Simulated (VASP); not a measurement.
C: single point with PBE

System: C, a slab with vacuum.

```
C
1.0
     2.45605    0.00000    0.00000
    -1.22803    2.12700    0.00000
     0.00000    0.00000   13.05355
C
2
Direct
  0.66667 0.33333 0.49795
  0.33333 0.66667 0.50205
```

```
Program             : VASP 6.6.1
Task                : single point
Functional          : PBE
Potentials or basis : VASP PAW PBE potentials, release 64 (C)
Cutoff              : 520 eV
k mesh              : 30 × 30 × 1
Occupations         : gaussian, width 0.05 eV
Spin                : non-collinear spin, zero start, spin-orbit coupling
Starting moments    : [[0.0, 0.0, 0.0], [0.0, 0.0, 0.0]] μB
```

- Largest force: 0.896 eV/Å
- Net moment: 0.00 μB per cell
- Valence electrons inside the program's atomic spheres: C 2.66

Forces on the atoms (eV/Å):
```
C    0.000  0.000  0.896
C    0.000  0.000 -0.896
```

Moments on the atoms (μB; x, y, z):
```
C   0.00 0.00 0.00
C   0.00 0.00 0.00
```

Wall time 7.7 min on 1 thread of Intel(R) Xeon(R) Platinum 8259CL CPU @ 2.50GHz (Skylake/Cascade Lake), on a shared host, peak memory 0.4 GiB.

Caveat: there is no dipole correction, which matters where the two faces differ.
